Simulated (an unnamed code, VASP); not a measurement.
**KBr in VASP and in the unnamed code**

The input INCAR:

```
SYSTEM = KBr
PREC = Accurate
ENCUT = 500
EDIFF = 1E-7
ISMEAR = 0
SIGMA = 0.15
LREAL = .FALSE.
LASPH = .TRUE.
NELM = 120
ALGO = Normal
ISIF = 3
LWAVE = .FALSE.
LCHARG = .FALSE.
GGA = PE
IBRION = 2
NSW = 36
EDIFFG = -0.08
GGA_COMPAT = .FALSE.
NELMIN = 4
```

The input KPOINTS:

```
Automatic mesh
0
G
  3 3 3
  0 0 0
```

File POSCAR:

```
KBr
1.0
    4.2111348300      0.0000000000      0.0000000000
    0.0000000000      4.2111348300      0.0000000000
    0.0000000000      0.0000000000      4.6980236500
K Br
1 1
Direct
    0.0000000000      0.0000000000      0.0000000000
    0.5000000000      0.5000000000      0.5000000000
```

Input for the unnamed code:

```yaml
crystal:
  lattice:
    - [4.21113483, 0.0, 0.0]
    - [0.0, 4.21113483, 0.0]
    - [0.0, 0.0, 4.69802365]
  atoms:
    - { symbol: K, position: [0.0, 0.0, 0.0] }
    - { symbol: Br, position: [0.5, 0.5, 0.5] }
basis:
  ecutwfc: 420
kpoints:
  mp_grid: { grid: [3, 3, 3] }
hamiltonian:
  xc: pbe
scf:
  occupations: { method: gaussian, width: 0.15 }
  lower_state_search: "off"
output:
  forces: true
  stress: true
  eigenvalues: true
relax:
  adjacent_minimum: "off"
  f_tol: 0.08
  max_steps: 16
  cell: { stress_tol: 0.8 }
```

Alike in both runs: task relaxation of cell and atoms; functional PBE; k mesh 3 × 3 × 3; occupations gaussian, width 0.15 eV; no spin polarisation.

|  | VASP | unnamed code |
| --- | --- | --- |
| version | VASP 6.6.1 | unnamed code |
| potentials or method | VASP PAW PBE potentials, release 64 (K_sv, Br), cutoff 500 eV | scalar-relativistic, plane waves, PAW |
| valence electrons in the cell | 16 | 16 |

```tsv
	VASP	unnamed code	unnamed code less VASP
gap on the k mesh at the Fermi level, each at its own relaxed structure (eV)	3.87	3.94	+0.064
relaxed volume (Å³/atom)	33.92	32.91	-1.008
relaxed cell length with the largest relative difference (Å)	4.076	4.012	-0.0646
```

The k mesh is coarse, so the values compare programs but aren't converged. Noted on VASP's run: the volume moved by over 15 %.

Run times:

|  | VASP | unnamed code |
| --- | --- | --- |
| wall time | not given | 1.9 s |
| run on | 1 core | 1 thread |
| processor | Intel Xeon 8259CL | Intel Xeon 6975P-C (Granite Rapids) |
| launch command | `mpirun -np 1 vasp_std > vasp.out` | `dft run input.yaml --threads 1 --pin off --max-ram 2560MiB --backend cpu --events-out ev --progress --plain --runs-dir out` |

Each run was timed once on a host shared with other jobs, which can slow it. The unnamed code's time covers its whole relaxation, of 5 steps. The unnamed code was a development build. These times show the scale of the cost.
